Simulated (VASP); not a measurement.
Mo4HCS8O: single point with PBE+D3(BJ)

The system is Mo4HCS8O, a slab with vacuum.

```xyz
15
Lattice="6.3600 0.0000 0.0000 -3.1800 5.5079 0.0000 0.0000 0.0000 15.1500" Properties=species:S:1:pos:R:3 pbc="T T T"
Mo    0.0831    0.1439    2.6191
Mo   -1.4955    2.9102    2.6066
Mo    3.2653    0.1433    2.6293
Mo    1.6890    2.9142    2.5839
S     1.6634    0.9980    4.2008
S     1.6764    1.0635    1.0620
S     0.0971    3.8038    4.1679
S     0.0988    3.8348    1.0455
S     4.8589    1.0772    4.1770
S     4.8520    1.0669    1.0564
S     3.2900    3.8189    4.1802
S     3.2730    3.8337    1.0427
C     7.7596    0.2761    6.0149
H     6.6698    0.3661    6.2127
O     8.6492    0.1695    6.8011
```

- Program: VASP 6.6.1
- Task: single point
- Functional: PBE
- Dispersion: D3(BJ)
- Potentials or basis: VASP PAW PBE potentials, release 64 (Mo_sv, S, C, H, O)
- Cutoff: 520 eV
- k mesh: 3 × 3 × 1
- Occupations: fermi-dirac, width 0.02 eV
- Spin: collinear spin, zero start
- Starting moments: [0.0, 0.0, 0.0, 0.0, 0.0, 0.0, 0.0, 0.0, 0.0, 0.0, 0.0, 0.0, 0.0, 0.0, 0.0] μB

```yaml
Largest_force: 0.654 eV/Å
Net_moment: 0.10 μB per cell
Site_moments: Mo +0.01, -0.00, +0.04 (each value once); S +0.00, -0.00 (each value once); C +0.01; H +0.00; O +0.01 μB
Valence_electrons_inside_the_program's_atomic_spheres: Mo 12.46, 12.44, 12.45 (each value once); S 3.70, 3.71 (each value once); C 2.54; H 0.66; O 5.12
Dispersion_energy_per_atom: -0.274 eV
```

Forces in eV/Å, atoms in the order of the input:
```
Mo  -0.007 -0.007  0.005
Mo  -0.002 -0.004 -0.001
Mo   0.011 -0.011 -0.013
Mo   0.000  0.008 -0.012
S   -0.006  0.003  0.018
S    0.001  0.002  0.011
S    0.000  0.004 -0.006
S   -0.001  0.000  0.013
S    0.001  0.000 -0.012
S   -0.002  0.001  0.012
S    0.000  0.003 -0.010
S    0.000 -0.001  0.012
C   -0.464  0.052 -0.458
H    0.006  0.007  0.013
O    0.463 -0.057  0.430
```

Levels at points of the mesh, in eV from the Fermi level:
Spin up:
| k point | band 55 | band 56 | band 57 | band 58 | band 59 | band 60 |
| --- | --- | --- | --- | --- | --- | --- |
| (0.00, 0.00, 0.00) | -2.13 | -2.10 | -1.48 | 0.31 | 0.76 | 0.80 |
Spin down:
| k point | band 55 | band 56 | band 57 | band 58 | band 59 | band 60 |
| --- | --- | --- | --- | --- | --- | --- |
| (0.00, 0.00, 0.00) | -2.12 | -2.09 | -1.47 | 0.37 | 0.76 | 0.81 |

Wall time 32 min on 1 thread of Intel Xeon 8259CL (shared host), peak memory 1 GiB.

Caveat: the k points lie up to 0.38 Å⁻¹ apart.
